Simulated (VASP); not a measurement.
# Ba (Im-3m) in VASP: further runs, part 2 of 2

VASP 6.6.1. Earlier steps stand in the parts before.

## Step 3: Single point, PBEsol

This run uses another cell than the first one, of 63.25 Å³/atom.

INCAR

```
  ALGO = Normal
  EDIFF = 1E-6
  ENCUT = 500
  GGA = PS
  GGA_COMPAT = False
  ISIF = 2
  ISMEAR = 0
  LASPH = True
  LCHARG = False
  LREAL = False
  LWAVE = False
  NBANDS = 11
  NELM = 120
  PREC = Accurate
  SIGMA = 0.05
```

KPOINTS

```
k-points
0
Gamma
  12 12 12
```

POSCAR

```
Ba
1.0
   -2.5100000000      2.5100000000      2.5100000000
    2.5100000000     -2.5100000000      2.5100000000
    2.5100000000      2.5100000000     -2.5100000000
Ba
1
Direct
    0.0000000000      0.0000000000      0.0000000000
```

Potentials or basis: VASP PAW PBE potentials, release 64 (Ba_sv).

Command:

```sh
$ cat potpaw_PBE.64/Ba_sv/POTCAR > POTCAR
$ mpirun -np 1 vasp_std > vasp.out
```

OUTCAR:

```text
EDIFF = 1E-6
   ENCUT = 500
   GGA = PS
   ISIF = 2
   ISMEAR = 0
   LASPH = True
   LREAL = False
   NELM = 120
   PREC = Accurate

 ion  position               nearest neighbor table
   1  0.000  0.000  0.000-

  LATTYP: Found a body centered cubic cell.
 ALAT       =     5.0200000000

  Lattice vectors:

 A1 = (  -2.5100000000,   2.5100000000,   2.5100000000)
 A2 = (   2.5100000000,  -2.5100000000,   2.5100000000)
 A3 = (   2.5100000000,   2.5100000000,  -2.5100000000)

Analysis of symmetry for initial positions (statically):
=====================================================================
 Subroutine PRICEL returns:
 Original cell was already a primitive cell.

 Routine SETGRP: Setting up the symmetry group for a
 body centered cubic supercell.

 Subroutine GETGRP returns: Found 48 space group operations
 (whereof 48 operations were pure point group operations)
 out of a pool of 48 trial point group operations.

The static configuration has the point symmetry O_h .

Analysis of symmetry for dynamics (positions and initial velocities):
=====================================================================
 Subroutine PRICEL returns:
 Original cell was already a primitive cell.

 Routine SETGRP: Setting up the symmetry group for a
 body centered cubic supercell.

 Subroutine GETGRP returns: Found 48 space group operations
 (whereof 48 operations were pure point group operations)
 out of a pool of 48 trial point group operations.

The dynamic configuration has the point symmetry O_h .

 Subroutine INISYM returns: Found 48 space group operations
 (whereof 48 operations are pure point group operations),
 and found     1 'primitive' translations

----------------------------------------------------------------------------------------

                                     Primitive cell

  volume of cell :      63.2530

  direct lattice vectors                    reciprocal lattice vectors
    -2.510000000  2.510000000  2.510000000     0.000000000  0.199203187  0.199203187
     2.510000000 -2.510000000  2.510000000     0.199203187  0.000000000  0.199203187
     2.510000000  2.510000000 -2.510000000     0.199203187  0.199203187  0.000000000

  length of vectors
     4.347447527  4.347447527  4.347447527     0.281715849  0.281715849  0.281715849

  position of ions in fractional coordinates (direct lattice)
     0.000000000  0.000000000  0.000000000

  ion indices of the primitive-cell ions
   primitive index   ion index
                 1           1

----------------------------------------------------------------------------------------

 KPOINTS: k-points

Automatic generation of k-mesh.
 Grid dimensions read from file:
 generate k-points for:   12   12   12

 Generating k-lattice:

  Cartesian coordinates                     Fractional coordinates (reciprocal lattice)
     0.000000000  0.016600266  0.016600266     0.083333333  0.000000000  0.000000000
     0.016600266  0.000000000  0.016600266     0.000000000  0.083333333  0.000000000
     0.016600266  0.016600266  0.000000000     0.000000000  0.000000000  0.083333333

  Length of vectors
     0.023476321  0.023476321  0.023476321

  Shift w.r.t. Gamma in fractional coordinates (k-lattice)
     0.000000000  0.000000000  0.000000000

 Subroutine IBZKPT returns following result:
 ===========================================

 Found     72 irreducible k-points:

 Following reciprocal coordinates:
            Coordinates               Weight
  0.000000  0.000000  0.000000      1.000000
  0.083333  0.000000  0.000000     12.000000
  0.166667  0.000000  0.000000     12.000000
  0.250000  0.000000  0.000000     12.000000
  0.333333  0.000000  0.000000     12.000000
  0.416667  0.000000  0.000000     12.000000
[... 16 lines left out ...]
  0.333333  0.083333  0.083333     24.000000
  0.416667  0.083333  0.083333     12.000000
 [... further k-points ...]
   k-points           NKPTS =     72   k-points in BZ     NKDIM =     72   number of bands    NBANDS=     11
   number of dos      NEDOS =    301   number of ions     NIONS =      1
   total plane-waves  NPLWV =  32768
   dimension x,y,z NGX =    32 NGY =   32 NGZ =   32
   dimension x,y,z NGXF=    64 NGYF=   64 NGZF=   64
   ions per type =               1
   NGX,Y,Z   is equivalent  to a cutoff of  12.24, 12.24, 12.24 a.u.
   NGXF,Y,Z  is equivalent  to a cutoff of  24.47, 24.47, 24.47 a.u.
 SYSTEM =  unknown system
   PREC   = accura    normal or accurate (medium, high low for compatibility)
   ISTART =      0    job   : 0-new  1-cont  2-samecut
   ICHARG =      2    charge: 1-file 2-atom 10-const
   ISPIN  =      1    spin polarized calculation?
   LNONCOLLINEAR =      F non collinear calculations
   LSORBIT =      F    spin-orbit coupling
   LASPH  =      T    aspherical Exc in radial PAW
   ENCUT  =  500.0 eV  36.75 Ry    6.06 a.u.   7.93  7.93  7.93*2*pi/ulx,y,z
   NELM   =    120;   NELMIN=  2; NELMDL= -5     # of ELM steps
   EDIFF  = 0.1E-05   stopping-criterion for ELM
   LREAL  =      F    real-space projection
   EDIFFG = 0.1E-04   stopping-criterion for IOM
   NSW    =      0    number of steps for IOM
   IBRION =     -1    ionic relax: 0-MD 1-quasi-New 2-CG
   NFREE  =      0    steps in history (QN), initial steepest desc. (CG)
   ISIF   =      2    stress and relaxation
   ISYM   =      2    0-nonsym 1-usesym 2-fastsym
   POTIM  = 0.5000    time-step for ionic-motion
   TEBEG  =    0.0;   TEEND  =   0.0 temperature during run
   PSTRESS=    0.0 pullay stress
   NELECT =      10.0000    total number of electrons
   NUPDOWN=      -1.0000    fix difference up-down
   EMIN   =  10.00;   EMAX   =-10.00  energy-range for DOS
   EFERMI =   0.00;   METHOD = LEGACY
   ISMEAR =     0;   SIGMA  =   0.05  broadening in eV -4-tet -1-fermi 0-gaus
   EFERMI_NEDOS =   21; number of points for ismear=-14 and -15
   IALGO  =     38    algorithm
   IMIX   =      4    mixing-type and parameters
     AMIX     =   0.40;   BMIX     =  1.00
     AMIX_MAG =   1.60;   BMIX_MAG =  1.00
  volume/ion in A,a.u.               =      63.25       426.85
  Fermi-wavevector in a.u.,A,eV,Ry     =   0.885213  1.672810 10.661553  0.783602
  Thomas-Fermi vector in A             =   2.006216
   LORBIT       =      0    0 simple, 1 ext, 2 COOP (PROOUT), +10 PAW based schemes
   GGA     = PS    functional components
   LHFCALC =     F    Hartree Fock is set to
   AEXX    =    0.0000 exact exchange contribution
   IVDW    =     0    specifies the selected vdW correction
   LEPSILON=     F    determine dielectric tensor
   LRPA    =     F    only Hartree local field effects (RPA)
 non-spin polarized calculation
 Gauss-broadening in eV      SIGMA  =   0.05
  energy-cutoff  :      500.00
  volume of cell :       63.25
 maximum number of plane-waves:      1638
   NGX = 15   NGY = 15   NGZ = 15

 number of electron      10.0000000 magnetization

 Free energy of the ion-electron system (eV)
  ---------------------------------------------------
  ext. energy  EPLUGINS =         0.00000000
  ---------------------------------------------------
  free energy    TOTEN  =        -2.13955317 eV

  energy without entropy =       -2.13782809  energy(sigma->0) =       -2.13869063

 E-fermi :   1.5202     XC(G=0):  -7.4936

 val. band max:        1.5112077181   @ k =  -0.4167   0.5000   0.2500
 cond. band min:       1.5546152299   @ k =  -0.4167  -0.4167   0.1667
 fundamental gap:      0.0434075118
 Fermi energy:         1.5202215352

 k-point     1 :       0.0000    0.0000    0.0000
  band No.  band energies     occupation
      1     -27.3439      2.00000
      2     -12.2768      2.00000
      3     -12.2768      2.00000
      4     -12.2768      2.00000
      5      -1.2436      2.00000
      6       3.3296      0.00000
      7       3.3296      0.00000
      8       3.3296      0.00000
      9       4.7585      0.00000
     10       4.7585      0.00000
     11       8.4509      0.00000
[... 309 lines left out ...]
 k-point    24 :       0.4167    0.0833    0.0833
  band No.  band energies     occupation
      1     -27.3002      2.00000
      2     -12.7058      2.00000
      3     -12.4458      2.00000
      4     -12.3102      2.00000
      5       0.8925      2.00000
      6       2.1115      0.00000
      7       2.6024      0.00000
      8       4.8368      0.00000
      9       5.3237      0.00000
     10       7.0131      0.00000
     11       7.1216      0.00000

 [... further k-points ...]

------------------------ aborting loop because EDIFF is reached ----------------------------------------

  FORCE on cell =-STRESS in cart. coord.  units (eV):
  Direction    XX          YY          ZZ          XY          YZ          ZX
  --------------------------------------------------------------------------------------
  -------------------------------------------------------------------------------------
  Total       -0.2449969     -0.2449969     -0.2449969     -0.0000000     -0.0000000      0.0000000
  in kB       -6.2056883     -6.2056883     -6.2056883     -0.0000000     -0.0000000      0.0000000
  external PRESSURE =      -6.2056883 kB  Pullay stress =       0.0000000 kB

 VOLUME and BASIS-vectors are now :
 -----------------------------------------------------------------------------
  energy-cutoff  :      500.00
  volume of cell :       63.25
      direct lattice vectors                 reciprocal lattice vectors
    -2.510000000  2.510000000  2.510000000     0.000000000  0.199203187  0.199203187
     2.510000000 -2.510000000  2.510000000     0.199203187  0.000000000  0.199203187
     2.510000000  2.510000000 -2.510000000     0.199203187  0.199203187  0.000000000

 POSITION                                       TOTAL-FORCE (eV/Angst)
 -----------------------------------------------------------------------------------
      0.00000      0.00000      0.00000        -0.000000     -0.000000     -0.000000
 -----------------------------------------------------------------------------------
    total drift:                               -0.000000      0.000000      0.000000

  FREE ENERGIE OF THE ION-ELECTRON SYSTEM (eV)
  ---------------------------------------------------
  free  energy   TOTEN  =        -2.1395531690 eV

  energy  without entropy=       -2.1378280891  energy(sigma->0) =       -2.13869063
```

stdout:

```text
POSCAR found type information on POSCAR Ba
 POSCAR found :  1 types and       1 ions
 scaLAPACK will be used
 -----------------------------------------------------------------------------
|                                                                             |
|                                                                             |
|     You enforced a specific xc type in the INCAR file but a different       |
|     I HOPE YOU KNOW WHAT YOU ARE DOING!                                     |
|                                                                             |
 -----------------------------------------------------------------------------

 LDA part: xc-table for (Slater+PW92), standard interpolation
 POSCAR, INCAR and KPOINTS ok, starting setup
 FFT: planning ... GRIDC
 FFT: planning ... GRID_SOFT
 FFT: planning ... GRID
 WAVECAR not read
 entering main loop
```

Run time: 34 s. Hardware: 1 thread of Intel Xeon 8259CL, shared host; peak memory 0.2 GiB.

Results:

```
Free energy            : -2.1396 eV
Pressure               : -0.6 GPa
Band gap on the k mesh : zero (bands 5 and 6 overlap by 1.05 eV)
```

Caveat: the PAW data sets were made with another functional, which shifts forces and pressure a little; spin-orbit coupling is left out, which moves the levels of the heavy elements.

## Step 4: Single point, PBEsol (62.97 Å³/atom)

This run uses another cell than the first one, of 62.97 Å³/atom.

INCAR

```
PREC = Accurate
ENCUT = 500
EDIFF = 1E-6
ISMEAR = 0
SIGMA = 0.05
LREAL = F
LASPH = T
NELM = 120
ALGO = Normal
ISIF = 2
LWAVE = F
LCHARG = F
GGA = PS
NBANDS = 11
GGA_COMPAT = F
```

KPOINTS

```
regular mesh
0
Gamma
  12 12 12
```

POSCAR

```
Ba
1.0
   -2.5062300388      2.5062300388      2.5062300388
    2.5062300388     -2.5062300388      2.5062300388
    2.5062300388      2.5062300388     -2.5062300388
Ba
1
Direct
    0.0000000000      0.0000000000      0.0000000000
```

Command:

```sh
$ cat potpaw_PBE.64/Ba_sv/POTCAR > POTCAR
$ mpirun -np 1 vasp_std > vasp.out
```

Run time: 35 s. Hardware: 1 thread of Intel Xeon 8259CL, shared host; peak memory 0.2 GiB.

It converged, with:

| Item | Value |
| --- | --- |
| Free energy | -2.1406 eV |
| Pressure | -0.6 GPa |
| Band gap on the k mesh | zero (bands 5 and 6 overlap by 1.06 eV) |

Levels at points of the mesh, in eV from the Fermi level:
```tsv
k point	band 3	band 4	band 5	band 6	band 7	band 8
(0.00, 0.00, 0.00)	-13.79	-13.79	-2.77	1.81	1.81	1.81
(0.50, 0.00, 0.00)	-13.94	-13.79	-0.90	0.68	1.26	3.20
(0.50, 0.50, 0.50)	-14.11	-14.11	-0.54	-0.54	4.34	4.34
```

Caveat: the PAW data sets were made with another functional, which shifts forces and pressure a little; spin-orbit coupling is left out, which moves the levels of the heavy elements.

## Step 5: Summary

```tsv
cell	gap on the mesh (eV)	pressure (GPa)
a = 4.232 Å, angles 109.5°, 1 atom	none	0.0
a = 4.347 Å, angles 109.5°, 1 atom	none	-0.6
a = 4.341 Å, angles 109.5°, 1 atom	none	-0.6
```

Alike in all rows: task single point; level PBEsol; potentials or basis VASP PAW PBE potentials, release 64 (Ba_sv); no spin polarisation; k mesh 12 × 12 × 12; cutoff (eV) 500; smearing gaussian 0.05 eV.

Caveats: the PAW data sets were made with another functional, which shifts forces and pressure a little; spin-orbit coupling is left out, which moves the levels of the heavy elements.

Total energies depend on the potentials used, so only differences within one code and one set of settings carry meaning.

The gap in the log of VASP goes by the Fermi energy; the results here count the filled bands.